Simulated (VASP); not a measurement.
# GaP (Imm2) in VASP: notebook

Aim: see how the results for GaP move with the level of theory and the settings. Levels: r2SCAN, PBEsol. Tasks: single point.

Program: VASP 6.6.1. These are calculated values, not measurements. Logs are shortened: lines on timing, memory, paths and dates and some standing lists are left out, and cuts for length are marked.

## Step 1: The cell of the first run

Symmetry: Imm2, No. 44, orthorhombic system. The conventional cell has a = 3.835 Å, b = 3.868 Å, c = 5.470 Å, α = 90.00°, β = 90.00°, γ = 90.00°. Ga (site symmetry mm2) has 4 P at 2.36 Å within 3.1 Å. P (site symmetry mm2) has 4 Ga at 2.36 Å within 3.1 Å.

## Step 2: Single point, r2SCAN

The input, POSCAR:

```
GaP
1.0
    2.7350000000     -2.7350000000      0.0000000000
    0.0000000000      0.0000000000      5.4700000000
   -2.7116910000     -2.7116910000      0.0000000000
Ga P
2 2
Direct
    0.0000000000      0.9994060000      0.0000000000
    0.5000000000      0.4994060000      0.5000000000
    0.0000000000      0.2505940000      0.5000000000
    0.5000000000      0.7505940000      0.0000000000
```

The input, INCAR.step1:

```
ALGO     = Normal         # electronic algorithm
EDIFF    = 1E-5           # SCF threshold, eV
ENCUT    = 440            # plane-wave cutoff, eV
GGA      = PE             # functional
GGA_COMPAT= False        
ISMEAR   = -1             # smearing method
LASPH    = True           # aspherical terms in the spheres
LCHARG   = False          # write CHGCAR
LREAL    = False          # projectors in reciprocal space
LWAVE    = True           # write WAVECAR
NBANDS   = 26             # bands
NELM     = 120            # most SCF steps
PREC     = Accurate       # precision mode
SIGMA    = 0.05           # smearing width, eV
```

The input, INCAR.step2:

```
ALGO     = Normal         # electronic algorithm
EDIFF    = 1E-6           # SCF threshold, eV
ENCUT    = 440            # plane-wave cutoff, eV
GGA_COMPAT= False        
ISIF     = 2              # what is computed and relaxed
ISMEAR   = -1             # smearing method
ISTART   = 1            
LASPH    = True           # aspherical terms in the spheres
LCHARG   = False          # write CHGCAR
LMIXTAU  = True         
LREAL    = False          # projectors in reciprocal space
LWAVE    = False          # write WAVECAR
METAGGA  = R2SCAN         # meta-GGA
NBANDS   = 26             # bands
NELM     = 120            # most SCF steps
PREC     = Accurate       # precision mode
SIGMA    = 0.05           # smearing width, eV
```

The input, KPOINTS:

```
k-points
0
Gamma
  4 3 4
```

Potentials or basis: VASP PAW PBE potentials, release 64 (Ga_d, P).

Started as:

```
> cat potpaw_PBE.64/Ga_d/POTCAR potpaw_PBE.64/P/POTCAR > POTCAR
> cp INCAR.step1 INCAR
> mpirun -np 1 vasp_std > vasp.out
> cp INCAR.step2 INCAR
> mpirun -np 1 vasp_std > vasp.out
```

OUTCAR:

```text
EDIFF = 1E-6
   ENCUT = 440
   ISIF = 2
   ISMEAR = -1
   ISTART = 1
   LASPH = True
   LREAL = False
   METAGGA = R2SCAN
   NELM = 120
   PREC = Accurate

 ion  position               nearest neighbor table
   1  0.000  0.999  0.000-   3 2.36   3 2.36   4 2.36   4 2.36
   2  0.500  0.499  0.500-   4 2.36   4 2.36   3 2.36   3 2.36
   3  0.000  0.251  0.500-   1 2.36   1 2.36   2 2.36   2 2.36
   4  0.500  0.751  0.000-   2 2.36   2 2.36   1 2.36   1 2.36

  LATTYP: Found a simple orthorhombic cell.
 ALAT       =     3.8349101892
 B/A-ratio  =     1.0085957434
 C/A-ratio  =     1.4263697793

  Lattice vectors:

 A1 = (  -2.7116910000,  -2.7116910000,   0.0000000000)
 A2 = (   2.7350000000,  -2.7350000000,   0.0000000000)
 A3 = (   0.0000000000,   0.0000000000,   5.4700000000)

Analysis of symmetry for initial positions (statically):
=====================================================================
 Subroutine PRICEL returns following result:

  LATTYP: Found a body centered orthorhombic cell.
 ALAT       =     3.8349101892
 B/A-ratio  =     1.0085957434
 C/A-ratio  =     1.4263697793

  Lattice vectors:

 A1 = (  -0.0116545000,   2.7233455000,  -2.7350000000)
 A2 = (   0.0116545000,  -2.7233455000,  -2.7350000000)
 A3 = (  -2.7233455000,   0.0116545000,   2.7350000000)

   2 primitive cells build up your supercell.

 Routine SETGRP: Setting up the symmetry group for a
 simple orthorhombic supercell.

 Subroutine GETGRP returns: Found  4 space group operations
 (whereof  4 operations were pure point group operations)
 out of a pool of  8 trial point group operations.

The static configuration has the point symmetry C_2v.

Analysis of symmetry for dynamics (positions and initial velocities):
=====================================================================
 Subroutine PRICEL returns following result:

  LATTYP: Found a body centered orthorhombic cell.
 ALAT       =     3.8349101892
 B/A-ratio  =     1.0085957434
 C/A-ratio  =     1.4263697793

  Lattice vectors:

 A1 = (  -0.0116545000,   2.7233455000,  -2.7350000000)
 A2 = (   0.0116545000,  -2.7233455000,  -2.7350000000)
 A3 = (  -2.7233455000,   0.0116545000,   2.7350000000)

   2 primitive cells build up your supercell.

 Routine SETGRP: Setting up the symmetry group for a
 simple orthorhombic supercell.

 Subroutine GETGRP returns: Found  4 space group operations
 (whereof  4 operations were pure point group operations)
 out of a pool of  8 trial point group operations.

The dynamic configuration has the point symmetry C_2v.

 Subroutine INISYM returns: Found  4 space group operations
 (whereof  4 operations are pure point group operations),
 and found     2 'primitive' translations

----------------------------------------------------------------------------------------

                                     Primitive cell

  volume of cell :      40.5681

  direct lattice vectors                    reciprocal lattice vectors
    -0.011654500  2.723345500 -2.735000000    -0.182815356  0.182815356 -0.182815356
     0.011654500 -2.723345500 -2.735000000    -0.184386790 -0.184386790 -0.182815356
    -2.723345500  0.011654500  2.735000000    -0.367202147 -0.001571434  0.000000000

  length of vectors
     3.859659511  3.859659511  3.859659511     0.316645486  0.318462606  0.367205509

  position of ions in fractional coordinates (direct lattice)
     0.000594000  0.000594000  0.000000000
     0.749406000  0.249406000  0.500000000

  ion indices of the primitive-cell ions
   primitive index   ion index
                 1           1
                 2           4

----------------------------------------------------------------------------------------

 KPOINTS: k-points

Automatic generation of k-mesh.
 Grid dimensions read from file:
 generate k-points for:    4    3    4

 Generating k-lattice:

  Cartesian coordinates                     Fractional coordinates (reciprocal lattice)
     0.045703839 -0.045703839  0.000000000     0.250000000  0.000000000  0.000000000
     0.000000000  0.000000000  0.060938452     0.000000000  0.333333333  0.000000000
    -0.046096698 -0.046096698  0.000000000     0.000000000  0.000000000  0.250000000

  Length of vectors
     0.064634989  0.060938452  0.065190575

  Shift w.r.t. Gamma in fractional coordinates (k-lattice)
     0.000000000  0.000000000  0.000000000

 Subroutine IBZKPT returns following result:
 ===========================================

 Found     18 irreducible k-points:

 Following reciprocal coordinates:
            Coordinates               Weight
  0.000000  0.000000  0.000000      1.000000
  0.250000  0.000000  0.000000      2.000000
  0.500000  0.000000  0.000000      1.000000
  0.000000  0.333333  0.000000      2.000000
  0.250000  0.333333  0.000000      4.000000
  0.500000  0.333333  0.000000      2.000000
[... 10 lines left out ...]
  0.250000  0.333333  0.500000      4.000000
  0.500000  0.333333  0.500000      2.000000
   k-points           NKPTS =     18   k-points in BZ     NKDIM =     18   number of bands    NBANDS=     26
   number of dos      NEDOS =    301   number of ions     NIONS =      4
   total plane-waves  NPLWV =  31360
   dimension x,y,z NGX =    28 NGY =   40 NGZ =   28
   dimension x,y,z NGXF=    56 NGYF=   80 NGZF=   56
   ions per type =               2   2
   NGX,Y,Z   is equivalent  to a cutoff of  12.03, 12.16, 12.14 a.u.
   NGXF,Y,Z  is equivalent  to a cutoff of  24.07, 24.31, 24.28 a.u.
 SYSTEM =  unknown system
   PREC   = accura    normal or accurate (medium, high low for compatibility)
   ISTART =      1    job   : 0-new  1-cont  2-samecut
   ICHARG =      0    charge: 1-file 2-atom 10-const
   ISPIN  =      1    spin polarized calculation?
   LNONCOLLINEAR =      F non collinear calculations
   LSORBIT =      F    spin-orbit coupling
   LASPH  =      T    aspherical Exc in radial PAW
   ENCUT  =  440.0 eV  32.34 Ry    5.69 a.u.   6.62  9.36  6.56*2*pi/ulx,y,z
   NELM   =    120;   NELMIN=  2; NELMDL=  0     # of ELM steps
   EDIFF  = 0.1E-05   stopping-criterion for ELM
   LREAL  =      F    real-space projection
   EDIFFG = 0.1E-04   stopping-criterion for IOM
   NSW    =      0    number of steps for IOM
   IBRION =     -1    ionic relax: 0-MD 1-quasi-New 2-CG
   NFREE  =      0    steps in history (QN), initial steepest desc. (CG)
   ISIF   =      2    stress and relaxation
   ISYM   =      2    0-nonsym 1-usesym 2-fastsym
   POTIM  = 0.5000    time-step for ionic-motion
   TEBEG  =    0.0;   TEEND  =   0.0 temperature during run
   PSTRESS=    0.0 pullay stress
   NELECT =      36.0000    total number of electrons
   NUPDOWN=      -1.0000    fix difference up-down
   EMIN   =  10.00;   EMAX   =-10.00  energy-range for DOS
   EFERMI =   0.00;   METHOD = LEGACY
   ISMEAR =    -1;   SIGMA  =   0.05  broadening in eV -4-tet -1-fermi 0-gaus
   EFERMI_NEDOS =   21; number of points for ismear=-14 and -15
   IALGO  =     38    algorithm
   IMIX   =      4    mixing-type and parameters
     AMIX     =   0.40;   BMIX     =  1.00
     AMIX_MAG =   1.60;   BMIX_MAG =  1.00
  volume/ion in A,a.u.               =      20.28       136.88
  Fermi-wavevector in a.u.,A,eV,Ry     =   1.248640  2.359588 21.212882  1.559103
  Thomas-Fermi vector in A             =   2.382718
   LORBIT       =      0    0 simple, 1 ext, 2 COOP (PROOUT), +10 PAW based schemes
   METAGGA = R2SCAN    functional components
   LHFCALC =     F    Hartree Fock is set to
   AEXX    =    0.0000 exact exchange contribution
   IVDW    =     0    specifies the selected vdW correction
   LEPSILON=     F    determine dielectric tensor
   LRPA    =     F    only Hartree local field effects (RPA)
 non-spin polarized calculation
  energy-cutoff  :      440.00
  volume of cell :       81.14
 maximum number of plane-waves:      1715
 NGX is ok and might be reduce to    28
   NGX = 13   NGY = 19   NGZ = 13

 number of electron      36.0000026 magnetization

 Free energy of the ion-electron system (eV)
  ---------------------------------------------------
  ext. energy  EPLUGINS =         0.00000000
  ---------------------------------------------------
  free energy    TOTEN  =       -42.83428944 eV

  energy without entropy =      -42.83428944  energy(sigma->0) =      -42.83428944

 E-fermi :   5.4058     XC(G=0): -10.5335

 val. band max:        4.4960617791   @ k =   0.0000   0.0000   0.0000
 cond. band min:       6.3483910181   @ k =   0.5000   0.0000   0.5000
 fundamental gap:      1.8523292389
 Fermi energy:         5.4058086099

 k-point     1 :       0.0000    0.0000    0.0000
  band No.  band energies     occupation
      1     -10.6740      2.00000
      2     -10.5489      2.00000
      3     -10.5482      2.00000
      4     -10.5457      2.00000
      5     -10.4804      2.00000
      6     -10.4780      2.00000
[... 18 lines left out ...]
     25      13.8916      0.00000
     26      14.6866      0.00000

 k-point     2 :       0.2500    0.0000    0.0000
  band No.  band energies     occupation
      1     -10.6585      2.00000
      2     -10.5854      2.00000
      3     -10.5383      2.00000
      4     -10.5308      2.00000
      5     -10.4972      2.00000
      6     -10.4898      2.00000
[... 18 lines left out ...]
     25      13.2040      0.00000
     26      13.2659      0.00000

 k-point     3 :       0.5000    0.0000    0.0000
  band No.  band energies     occupation
      1     -10.6324      2.00000
      2     -10.6324      2.00000
      3     -10.5145      2.00000
      4     -10.5145      2.00000
      5     -10.5137      2.00000
      6     -10.5137      2.00000
[... 398 lines left out ...]
 k-point    17 :       0.2500    0.3333    0.5000
  band No.  band energies     occupation
      1     -10.6507      2.00000
      2     -10.6507      2.00000
      3     -10.5094      2.00000
      4     -10.5094      2.00000
      5     -10.4981      2.00000
      6     -10.4981      2.00000
[... 18 lines left out ...]
     25      11.9441      0.00000
     26      11.9441      0.00000

 k-point    18 :       0.5000    0.3333    0.5000
  band No.  band energies     occupation
      1     -10.6644      2.00000
      2     -10.6644      2.00000
      3     -10.4993      2.00000
      4     -10.4993      2.00000
      5     -10.4796      2.00000
      6     -10.4796      2.00000
[... 18 lines left out ...]
     25      12.5037      0.00000
     26      12.5037      0.00000

------------------------ aborting loop because EDIFF is reached ----------------------------------------

  FORCE on cell =-STRESS in cart. coord.  units (eV):
  Direction    XX          YY          ZZ          XY          YZ          ZX
  --------------------------------------------------------------------------------------
  -------------------------------------------------------------------------------------
  Total        0.1690233      0.1690233     -0.4792029      0.3194736      0.0000000      0.0000000
  in kB        3.3376614      3.3376614     -9.4627018      6.3085666      0.0000000      0.0000000
  external PRESSURE =      -0.9291264 kB  Pullay stress =       0.0000000 kB

 VOLUME and BASIS-vectors are now :
 -----------------------------------------------------------------------------
  energy-cutoff  :      440.00
  volume of cell :       81.14
      direct lattice vectors                 reciprocal lattice vectors
     2.735000000 -2.735000000  0.000000000     0.182815356 -0.182815356  0.000000000
     0.000000000  0.000000000  5.470000000     0.000000000  0.000000000  0.182815356
    -2.711691000 -2.711691000  0.000000000    -0.184386790 -0.184386790  0.000000000

 POSITION                                       TOTAL-FORCE (eV/Angst)
 -----------------------------------------------------------------------------------
      0.00000      0.00000      5.46675         0.000000     -0.000000      0.000249
      0.01165     -2.72335      2.73175        -0.000000      0.000000      0.000249
     -1.35585     -1.35585      1.37075         0.000000      0.000000     -0.000249
      1.36750     -1.36750      4.10575         0.000000      0.000000     -0.000249
 -----------------------------------------------------------------------------------
    total drift:                                0.000006      0.000006     -0.012989

  FREE ENERGIE OF THE ION-ELECTRON SYSTEM (eV)
  ---------------------------------------------------
  free  energy   TOTEN  =       -42.8342894401 eV

  energy  without entropy=      -42.8342894385  energy(sigma->0) =      -42.83428944
```

It took 89 s on 1 thread of Intel Xeon (Emerald Rapids), shared host; peak memory 0.19 GiB.

Results:

```yaml
Free_energy: -42.8343 eV
Pressure: -0.1 GPa
Band_gap_on_the_k_mesh: 1.85 eV
```

Levels at points of the mesh, in eV from the valence-band top:
```tsv
k point	band 16	band 17	band 18	band 19	band 20	band 21
(0.00, 0.00, 0.00)	-0.07	-0.06	0.00	1.86	2.11	2.28
(0.50, 0.00, 0.00)	-3.57	-1.24	-1.24	3.56	3.56	6.10
(0.00, 0.00, 0.50)	-3.55	-1.31	-1.31	3.44	3.44	6.05
(0.50, 0.00, 0.50)	-2.85	-2.84	-2.84	1.85	1.85	2.04
```

Caveat: the PAW data sets were made with another functional, which shifts forces and pressure a little. A k mesh can miss the band edges.

## Step 3: Single point, PBEsol

The input, INCAR:

```
SYSTEM = GaP
PREC     = Accurate       ! precision mode
ENCUT    = 400            ! plane-wave cutoff, eV
EDIFF    = 1E-6           ! SCF threshold, eV
ISMEAR   = -1             ! smearing method
SIGMA    = 0.05           ! smearing width, eV
LREAL    = .False.        ! projectors in reciprocal space
LASPH    = .True.         ! aspherical terms in the spheres
NELM     = 120            ! most SCF steps
ALGO     = Normal         ! electronic algorithm
ISIF     = 2              ! what is computed and relaxed
LWAVE    = .False.        ! write WAVECAR
LCHARG   = .True.         ! write CHGCAR
GGA      = PS             ! functional
LELF     = .True.         ! ELF
LVHAR    = .True.       
NBANDS   = 26             ! bands
GGA_COMPAT= .False.
```

The input, KPOINTS:

```
regular mesh
0
Gamma
  6 4 6
  0 0 0
```

The input, POSCAR:

```
GaP
1.0
    2.7350000000     -2.7350000000      0.0000000000
    0.0000000000      0.0000000000      5.4700000000
   -2.7074270000     -2.7074270000      0.0000000000
Ga P
2 2
Direct
    0.0000000000      0.0000000000      0.0000000000
    0.5000000000      0.5000000000      0.5000000000
    0.0000000000      0.2500000000      0.5000000000
    0.5000000000      0.7500000000      0.0000000000
```

Potentials or basis: VASP PAW PBE potentials, release 64 (Ga_d, P).

Started as:

```
> cat potpaw_PBE.64/Ga_d/POTCAR potpaw_PBE.64/P/POTCAR > POTCAR
> mpirun -np 1 vasp_std > vasp.out
```

Wall time 78 s (1 thread of Intel Xeon 8481C, shared host); peak memory 0.2 GiB.

The run converged. Its results:

```yaml
Free_energy: -19.8288 eV
Pressure: -0.9 GPa
Largest_force: 0.074 eV/Å
Band_gap_on_the_k_mesh: 1.48 eV
```

Forces in eV/Å, atoms in the order of the input:
```
Ga   0.000  0.000 -0.074
Ga   0.000  0.000 -0.074
P    0.000  0.000  0.074
P    0.000  0.000  0.074
```

Stress tensor (GPa, compression positive):
```
-0.71  0.91  0.00
 0.91 -0.71  0.00
 0.00  0.00 -1.25
```

Levels at points of the mesh, in eV from the valence-band top:
```csv
k point,band 16,band 17,band 18,band 19,band 20,band 21
"(0.00, 0.00, 0.00)",-0.05,-0.03,0.00,1.50,1.71,1.74
"(0.50, 0.00, 0.00)",-3.50,-1.19,-1.19,3.14,3.14,5.60
"(0.00, 0.50, 0.00)",-1.76,-1.67,-1.67,2.08,2.08,3.60
"(0.50, 0.50, 0.00)",-1.15,-1.11,-1.11,1.60,1.60,4.58
"(0.00, 0.00, 0.50)",-3.48,-1.24,-1.24,3.04,3.04,5.56
"(0.50, 0.00, 0.50)",-2.75,-2.75,-2.75,1.48,1.48,1.67
"(0.00, 0.50, 0.50)",-1.20,-1.16,-1.16,1.51,1.51,4.58
"(0.50, 0.50, 0.50)",-3.65,-3.50,-3.50,4.55,4.55,4.77
```

Caveat: the PAW data sets were made with another functional, which shifts forces and pressure a little. A k mesh can miss the band edges.
